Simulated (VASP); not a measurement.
# Nb2SnTe3 (Cmmm) in VASP: further runs

The runs below take Nb2SnTe3 through single point, relaxation of cell and atoms, with PBE.

Program: VASP 6.6.1. These are calculated values, not measurements. Logs are shortened: lines on timing, memory, paths and dates and some standing lists are left out, and cuts for length are marked.

## (1) The cell of the first run

Symmetry: Cmmm, No. 65, orthorhombic system. The conventional cell has a = 6.105 Å, b = 10.230 Å, c = 4.794 Å, α = 90.00°, β = 90.00°, γ = 90.00°. Within 3.9 Å of Nb (site symmetry 2/m) lie 6 Te at 2.98 to 2.99 Å and 2 Nb at 3.05 Å and 4 Sn at 3.82 Å. Within 4.6 Å of Sn (site symmetry mmm) lie 10 Te at 3.46 to 3.88 Å and 8 Nb at 3.82 Å. Within 3.8 Å of Te (site symmetry m2m) lie 5 Te at 2.90 to 3.56 Å and 4 Nb at 2.99 Å and 3 Sn at 3.46 to 3.48 Å. Within 3.9 Å of Te (site symmetry mmm) lie 4 Te at 2.90 Å and 4 Nb at 2.98 Å and 4 Sn at 3.88 Å.

The cell was generated, and may not be a known phase.

## (2) Single point, PBE

INCAR

```
SYSTEM = Nb2SnTe3
ALGO = Normal
EDIFF = 1E-7
ENCUT = 520
GGA = PE
ISIF = 2
ISMEAR = 0
LASPH = .True.
LCHARG = .False.
LREAL = .False.
LWAVE = .False.
NBANDS = 38
NELM = 100
PREC = Accurate
SIGMA = 0.1
```

KPOINTS

```
k-points
0
Gamma
  4 4 4
  0 0 0
```

POSCAR

```
Nb2SnTe3
1.0
    3.0525703800     -5.1147802500      0.0000000000
    3.0525703800      5.1147802500      0.0000000000
    0.0000000000      0.0000000000      4.7940070600
Nb Sn Te
2 1 3
Direct
    0.0000000000      0.5000000000      0.5000000000
    0.5000000000      0.0000000000      0.5000000000
    0.5000000000      0.5000000000      0.0000000000
    0.1601293000      0.8398707000      0.0000000000
    0.8398707000      0.1601293000      0.0000000000
    0.0000000000      0.0000000000      0.5000000000
```

Potentials or basis: VASP PAW PBE potentials, release 64 (Nb_sv, Sn_d, Te).

Command:

```bash
$ cat potpaw_PBE.64/Nb_sv/POTCAR potpaw_PBE.64/Sn_d/POTCAR potpaw_PBE.64/Te/POTCAR > POTCAR
$ mpirun -np 1 vasp_std > vasp.out
```

OUTCAR:

```text
SYSTEM = Nb2SnTe3
   EDIFF = 1E-7
   ENCUT = 520
   GGA = PE
   ISIF = 2
   ISMEAR = 0
   LASPH = .True.
   LREAL = .False.
   NELM = 100
   PREC = Accurate

 ion  position               nearest neighbor table
   1  0.000  0.500  0.500-   6 2.98   6 2.98   4 2.99   4 2.99   5 2.99   5 2.99
   2  0.500  0.000  0.500-   6 2.98   6 2.98   4 2.99   4 2.99   5 2.99   5 2.99
   3  0.500  0.500  0.000-   4 3.46   5 3.46   4 3.46   5 3.46   4 3.48   5 3.48
   4  0.160  0.840  0.000-   6 2.90   6 2.90   1 2.99   1 2.99   2 2.99   2 2.99   5 3.28   3 3.46
                             3 3.46   3 3.48   5 3.56   5 3.56
   5  0.840  0.160  0.000-   6 2.90   6 2.90   1 2.99   1 2.99   2 2.99   2 2.99   4 3.28   3 3.46
                             3 3.46   3 3.48   4 3.56   4 3.56
   6  0.000  0.000  0.500-   4 2.90   5 2.90   4 2.90   5 2.90   1 2.98   2 2.98   1 2.98   2 2.98

  LATTYP: Found a base centered orthorhombic cell.
 ALAT       =     6.1051407600
 B/A-ratio  =     1.6755650528
 C/A-ratio  =     0.7852410368

  Lattice vectors:

 A1 = (   3.0525703800,  -5.1147802500,   0.0000000000)
 A2 = (   3.0525703800,   5.1147802500,   0.0000000000)
 A3 = (   0.0000000000,   0.0000000000,   4.7940070600)

Analysis of symmetry for initial positions (statically):
=====================================================================
 Subroutine PRICEL returns:
 Original cell was already a primitive cell.

 Routine SETGRP: Setting up the symmetry group for a
 base centered orthorhombic supercell.

 Subroutine GETGRP returns: Found  8 space group operations
 (whereof  8 operations were pure point group operations)
 out of a pool of  8 trial point group operations.

The static configuration has the point symmetry D_2h.

Analysis of symmetry for dynamics (positions and initial velocities):
=====================================================================
 Subroutine PRICEL returns:
 Original cell was already a primitive cell.

 Routine SETGRP: Setting up the symmetry group for a
 base centered orthorhombic supercell.

 Subroutine GETGRP returns: Found  8 space group operations
 (whereof  8 operations were pure point group operations)
 out of a pool of  8 trial point group operations.

The dynamic configuration has the point symmetry D_2h.

 Subroutine INISYM returns: Found  8 space group operations
 (whereof  8 operations are pure point group operations),
 and found     1 'primitive' translations

----------------------------------------------------------------------------------------

                                     Primitive cell

  volume of cell :     149.6998

  direct lattice vectors                    reciprocal lattice vectors
     3.052570380 -5.114780250  0.000000000     0.163796387 -0.097755910  0.000000000
     3.052570380  5.114780250  0.000000000     0.163796387  0.097755910  0.000000000
     0.000000000  0.000000000  4.794007060     0.000000000  0.000000000  0.208593769

  length of vectors
     5.956438779  5.956438779  4.794007060     0.190749769  0.190749769  0.208593769

  position of ions in fractional coordinates (direct lattice)
     1.000000000  0.500000000  0.500000000
     0.500000000  1.000000000  0.500000000
     0.500000000  0.500000000  0.000000000
     0.160129300  0.839870700  0.000000000
     0.839870700  0.160129300  0.000000000
     0.000000000  0.000000000  0.500000000

  ion indices of the primitive-cell ions
   primitive index   ion index
                 1           1
                 2           2
                 3           3
                 4           4
                 5           5
                 6           6

----------------------------------------------------------------------------------------

 KPOINTS: k-points

Automatic generation of k-mesh.
 Grid dimensions read from file:
 generate k-points for:    4    4    4

 Generating k-lattice:

  Cartesian coordinates                     Fractional coordinates (reciprocal lattice)
     0.040949097 -0.024438978  0.000000000     0.250000000 -0.000000000  0.000000000
     0.040949097  0.024438978  0.000000000    -0.000000000  0.250000000  0.000000000
     0.000000000  0.000000000  0.052148442     0.000000000  0.000000000  0.250000000

  Length of vectors
     0.047687442  0.047687442  0.052148442

  Shift w.r.t. Gamma in fractional coordinates (k-lattice)
     0.000000000  0.000000000  0.000000000

 Subroutine IBZKPT returns following result:
 ===========================================

 Found     21 irreducible k-points:

 Following reciprocal coordinates:
            Coordinates               Weight
  0.000000  0.000000  0.000000      1.000000
  0.250000 -0.000000  0.000000      4.000000
  0.500000 -0.000000  0.000000      2.000000
  0.250000  0.250000  0.000000      2.000000
  0.500000  0.250000  0.000000      4.000000
 -0.250000  0.250000  0.000000      2.000000
[... 13 lines left out ...]
 -0.250000  0.250000  0.500000      2.000000
  0.500000  0.500000  0.500000      1.000000
   k-points           NKPTS =     21   k-points in BZ     NKDIM =     21   number of bands    NBANDS=     38
   number of dos      NEDOS =    301   number of ions     NIONS =      6
   total plane-waves  NPLWV =  82944
   dimension x,y,z NGX =    48 NGY =   48 NGZ =   36
   dimension x,y,z NGXF=    96 NGYF=   96 NGZF=   72
   ions per type =               2   1   3
   NGX,Y,Z   is equivalent  to a cutoff of  13.40, 13.40, 12.48 a.u.
   NGXF,Y,Z  is equivalent  to a cutoff of  26.79, 26.79, 24.97 a.u.
 SYSTEM =  Nb2SnTe3
   PREC   = accura    normal or accurate (medium, high low for compatibility)
   ISTART =      0    job   : 0-new  1-cont  2-samecut
   ICHARG =      2    charge: 1-file 2-atom 10-const
   ISPIN  =      1    spin polarized calculation?
   LNONCOLLINEAR =      F non collinear calculations
   LSORBIT =      F    spin-orbit coupling
   LASPH  =      T    aspherical Exc in radial PAW
   ENCUT  =  520.0 eV  38.22 Ry    6.18 a.u.  11.08 11.08  8.91*2*pi/ulx,y,z
   NELM   =    100;   NELMIN=  2; NELMDL= -5     # of ELM steps
   EDIFF  = 0.1E-06   stopping-criterion for ELM
   LREAL  =      F    real-space projection
   EDIFFG = 0.1E-05   stopping-criterion for IOM
   NSW    =      0    number of steps for IOM
   IBRION =     -1    ionic relax: 0-MD 1-quasi-New 2-CG
   NFREE  =      0    steps in history (QN), initial steepest desc. (CG)
   ISIF   =      2    stress and relaxation
   ISYM   =      2    0-nonsym 1-usesym 2-fastsym
   POTIM  = 0.5000    time-step for ionic-motion
   TEBEG  =    0.0;   TEEND  =   0.0 temperature during run
   PSTRESS=    0.0 pullay stress
   NELECT =      58.0000    total number of electrons
   NUPDOWN=      -1.0000    fix difference up-down
   EMIN   =  10.00;   EMAX   =-10.00  energy-range for DOS
   EFERMI =   0.00;   METHOD = LEGACY
   ISMEAR =     0;   SIGMA  =   0.10  broadening in eV -4-tet -1-fermi 0-gaus
   EFERMI_NEDOS =   21; number of points for ismear=-14 and -15
   IALGO  =     38    algorithm
   IMIX   =      4    mixing-type and parameters
     AMIX     =   0.40;   BMIX     =  1.00
     AMIX_MAG =   1.60;   BMIX_MAG =  1.00
  volume/ion in A,a.u.               =      24.95       168.37
  Fermi-wavevector in a.u.,A,eV,Ry     =   1.193467  2.255325 19.379639  1.424363
  Thomas-Fermi vector in A             =   2.329481
   LORBIT       =      0    0 simple, 1 ext, 2 COOP (PROOUT), +10 PAW based schemes
   GGA     = PE    functional components
   LHFCALC =     F    Hartree Fock is set to
   AEXX    =    0.0000 exact exchange contribution
   IVDW    =     0    specifies the selected vdW correction
   LEPSILON=     F    determine dielectric tensor
   LRPA    =     F    only Hartree local field effects (RPA)
 non-spin polarized calculation
 Gauss-broadening in eV      SIGMA  =   0.10
  energy-cutoff  :      520.00
  volume of cell :      149.70
 maximum number of plane-waves:      4048
 NGX is ok and might be reduce to    48

 number of electron      58.0000004 magnetization

 Free energy of the ion-electron system (eV)
  ---------------------------------------------------
  ext. energy  EPLUGINS =         0.00000000
  ---------------------------------------------------
  free energy    TOTEN  =       -30.18392070 eV

  energy without entropy =      -30.13596266  energy(sigma->0) =      -30.15994168

 E-fermi :   9.2998     XC(G=0): -10.6300

 val. band max:        9.2973645293   @ k =   0.2500   0.2500   0.2500
 cond. band min:       9.3108460834   @ k =   0.2500  -0.0000   0.2500
 fundamental gap:      0.0134815541
 Fermi energy:         9.2998292134

 k-point     1 :       0.0000    0.0000    0.0000
  band No.  band energies     occupation
      1     -46.1105      2.00000
      2     -46.0622      2.00000
      3     -22.3914      2.00000
      4     -22.2322      2.00000
      5     -22.2034      2.00000
      6     -22.1742      2.00000
[... 30 lines left out ...]
     37      12.0201      0.00000
     38      12.7638      0.00000

 k-point     2 :       0.2500   -0.0000    0.0000
  band No.  band energies     occupation
      1     -46.1035      2.00000
      2     -46.0693      2.00000
      3     -22.3416      2.00000
      4     -22.2230      2.00000
      5     -22.2169      2.00000
      6     -22.1785      2.00000
[... 30 lines left out ...]
     37      11.4248      0.00000
     38      12.2141      0.00000

 k-point     3 :       0.5000   -0.0000    0.0000
  band No.  band energies     occupation
      1     -46.0865      2.00000
      2     -46.0864      2.00000
      3     -22.2605      2.00000
      4     -22.2604      2.00000
      5     -22.2009      2.00000
      6     -22.2007      2.00000
[... 30 lines left out ...]
     37      11.8899      0.00000
[... 658 lines left out ...]
 k-point    20 :      -0.2500    0.2500    0.5000
  band No.  band energies     occupation
      1     -46.1104      2.00000
      2     -46.0621      2.00000
      3     -22.3909      2.00000
      4     -22.2409      2.00000
      5     -22.2006      2.00000
      6     -22.1755      2.00000
[... 30 lines left out ...]
     37      12.1631      0.00000
     38      12.4693      0.00000

 k-point    21 :       0.5000    0.5000    0.5000
  band No.  band energies     occupation
      1     -46.1104      2.00000
      2     -46.0621      2.00000
      3     -22.3918      2.00000
      4     -22.2407      2.00000
      5     -22.1988      2.00000
      6     -22.1756      2.00000
[... 30 lines left out ...]
     37      12.1434      0.00000
     38      12.5722      0.00000

------------------------ aborting loop because EDIFF is reached ----------------------------------------

  FORCE on cell =-STRESS in cart. coord.  units (eV):
  Direction    XX          YY          ZZ          XY          YZ          ZX
  --------------------------------------------------------------------------------------
  -------------------------------------------------------------------------------------
  Total       -5.9905310      5.3592078      9.1239795      0.0000000      0.0000000      0.0000000
  in kB      -64.1142506     57.3574518     97.6502937      0.0000000      0.0000000      0.0000000
  external PRESSURE =      30.2978316 kB  Pullay stress =       0.0000000 kB

 VOLUME and BASIS-vectors are now :
 -----------------------------------------------------------------------------
  energy-cutoff  :      520.00
  volume of cell :      149.70
      direct lattice vectors                 reciprocal lattice vectors
     3.052570380 -5.114780250  0.000000000     0.163796387 -0.097755910  0.000000000
     3.052570380  5.114780250  0.000000000     0.163796387  0.097755910  0.000000000
     0.000000000  0.000000000  4.794007060     0.000000000  0.000000000  0.208593769

 POSITION                                       TOTAL-FORCE (eV/Angst)
 -----------------------------------------------------------------------------------
      1.52629      2.55739      2.39700         0.000000     -0.000000      0.000000
      1.52629     -2.55739      2.39700         0.000000     -0.000000      0.000000
      3.05257      0.00000      0.00000        -0.000000     -0.000000      0.000000
      3.05257      3.47673      0.00000         0.000000     -2.538204     -0.000000
      3.05257     -3.47673      0.00000         0.000000      2.538204      0.000000
      0.00000      0.00000      2.39700         0.000000      0.000000      0.000000
 -----------------------------------------------------------------------------------
    total drift:                                0.000000     -0.000000     -0.000000

  FREE ENERGIE OF THE ION-ELECTRON SYSTEM (eV)
  ---------------------------------------------------
  free  energy   TOTEN  =       -30.1839207043 eV

  energy  without entropy=      -30.1359626568  energy(sigma->0) =      -30.15994168
```

Wall time 83 s (1 thread of Intel Xeon 6975P-C (Granite Rapids), shared host); peak memory 0.34 GiB.

What came out:

```yaml
Free_energy: -30.1839 eV
Pressure: 3.0 GPa
Largest_force: 2.538 eV/Å
Band_gap_on_the_k_mesh: zero (bands 29 and 30 overlap by 0.39 eV)
```

Forces in eV/Å, atoms in the order of the input:
```
Nb   0.000  0.000  0.000
Nb   0.000  0.000  0.000
Sn   0.000  0.000  0.000
Te   0.000 -2.538  0.000
Te   0.000  2.538  0.000
Te   0.000  0.000  0.000
```

Stress tensor (GPa, compression positive):
```
-6.41  0.00  0.00
 0.00  5.74  0.00
 0.00  0.00  9.77
```

Caveat: the stress differs along the axes, from -6 to 10 GPa; spin-orbit coupling is left out, which moves the levels of the heavy elements; forces of over 1 eV/Å act on the atoms, so gaps and moduli don't describe the material at rest.

## (3) Single point, PBE

This run uses another cell than the first one, of 25.75 Å³/atom.

INCAR

```
SYSTEM = Nb2SnTe3
PREC = Accurate
ENCUT = 520
EDIFF = 1E-6
ISMEAR = 0
SIGMA = 0.1
LREAL = .False.
LASPH = .True.
NELM = 100
ALGO = Normal
ISIF = 2
LWAVE = .False.
LCHARG = .False.
GGA = PE
NBANDS = 38
```

KPOINTS

```
Automatic mesh
0
Gamma
  4 4 4
  0 0 0
```

POSCAR

```
Nb2SnTe3
1.0
    2.7792756074     -5.4539562854      0.0000000000
    2.7792756074      5.4539562854      0.0000000000
    0.0000000000      0.0000000000      5.0956104300
Nb Sn Te
2 1 3
Direct
    0.0000000000      0.5000000000      0.5000000000
    0.5000000000      0.0000000000      0.5000000000
    0.5000000000      0.5000000000      0.0000000000
    0.1772619779      0.8227380221      0.0000000000
    0.8227380221      0.1772619779      0.0000000000
    0.0000000000      0.0000000000      0.5000000000
```

Potentials or basis: VASP PAW PBE potentials, release 64 (Nb_sv, Sn_d, Te).

Command:

```bash
$ cat potpaw_PBE.64/Nb_sv/POTCAR potpaw_PBE.64/Sn_d/POTCAR potpaw_PBE.64/Te/POTCAR > POTCAR
$ mpirun -np 1 vasp_std > vasp.out
```

Run time: 78 s. Hardware: 1 thread of Intel Xeon 6975P-C (Granite Rapids), shared host; peak memory 0.36 GiB.

Results (log left out):

| Item | Value |
| --- | --- |
| Free energy | -31.3650 eV |
| Pressure | 0.0 GPa |
| Largest force | 0.009 eV/Å |
| Band gap on the k mesh | zero (bands 29 and 30 overlap by 0.51 eV) |

Forces on the atoms (eV/Å):
```
Nb   0.000  0.000  0.000
Nb   0.000  0.000  0.000
Sn   0.000  0.000  0.000
Te   0.000  0.009  0.000
Te   0.000 -0.009  0.000
Te   0.000  0.000  0.000
```

Stress tensor (GPa, compression positive):
```
-0.08  0.00  0.00
 0.00 -0.05  0.00
 0.00  0.00  0.02
```

Levels at points of the mesh, in eV from the Fermi level:
| k point | band 27 | band 28 | band 29 | band 30 | band 31 | band 32 |
| --- | --- | --- | --- | --- | --- | --- |
| (0.00, 0.00, 0.00) | -1.25 | -0.72 | -0.49 | -0.02 | 0.17 | 0.47 |
| (0.50, 0.00, 0.00) | -1.05 | -0.71 | 0.02 | 0.08 | 0.41 | 0.53 |
| (0.50, 0.50, 0.00) | -1.31 | -0.69 | 0.16 | 0.18 | 1.07 | 1.72 |
| (0.00, 0.00, 0.50) | -0.46 | -0.27 | 0.08 | 0.09 | 0.21 | 0.78 |
| (0.50, 0.00, 0.50) | -0.52 | -0.31 | -0.19 | 0.28 | 0.40 | 0.50 |
| (0.50, 0.50, 0.50) | -1.27 | -1.09 | -1.04 | -0.18 | -0.17 | 0.65 |

Caveat: spin-orbit coupling is left out, which moves the levels of the heavy elements.

(Continued in part 2 of 2.)

The gap in the log of VASP goes by the Fermi energy; the results here count the filled bands.